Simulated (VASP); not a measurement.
Set up this calculation in VASP 6.6.1, as the native input.

```
Task                   : single point
Functional             : PBEsol
Dispersion             : D4
Potentials or basis    : VASP PAW PBE potentials, release 64 (Ga_d, N)
Cutoff                 : 520 eV
k mesh                 : 12 × 12 × 1
Occupations            : gaussian, width 0.04 eV
Spin                   : no spin polarisation
Dipole correction      : yes
Further INCAR settings : ALGO = Normal; EDIFF = 1e-06; NBANDS = 16; NELMDL = -8
```

The structure of GaN (v_r1.b) lies in POSCAR:

```
GaN
1.0
    3.1541831187      0.0000000000      0.0000000000
   -1.5770915594      2.7316027090      0.0000000000
    0.0000000000      0.0000000000     21.3400000000
Ga N
1 1
Direct
    0.0000000000      0.0000000000      0.6422540059
    0.3333333333      0.6666666667      0.6436913388
```

The input as run:

INCAR

```
SYSTEM = GaN
PREC = Accurate
ENCUT = 520
EDIFF = 1E-6
ISMEAR = 0
SIGMA = 0.04
LREAL = .FALSE.
LASPH = .TRUE.
NELM = 120
ALGO = Normal
ISIF = 2
LWAVE = .FALSE.
LCHARG = .TRUE.
LDIPOL = .TRUE.
IDIPOL = 3
DIPOL = 0.5 0.5 0.643
GGA = PS
IVDW = 13
LELF = .TRUE.
LVHAR = .TRUE.
LVACPOTAV = .TRUE.
NBANDS = 16
GGA_COMPAT = .FALSE.
NELMDL = -8
```

KPOINTS

```
Automatic mesh
0
G
  12 12 1
  0 0 0
```

Potentials or basis: VASP PAW PBE potentials, release 64 (Ga_d, N).

Run with:

```bash
$ cat potpaw_PBE.64/Ga_d/POTCAR potpaw_PBE.64/N/POTCAR > POTCAR
$ mpirun -np 1 vasp_std > vasp.out
```

Results of the run:

```
Largest force              : 0.113 eV/Å
Band gap on the k mesh     : 2.49 eV, indirect (least direct gap 2.67 eV)
Dispersion energy per atom : -0.077 eV
```

Caveat: the PAW data sets were made with another functional, which shifts forces and pressure a little.

Wall time 90 s on 1 thread of Intel Xeon 6975P-C, with other jobs on the host, peak memory 0.31 GiB.
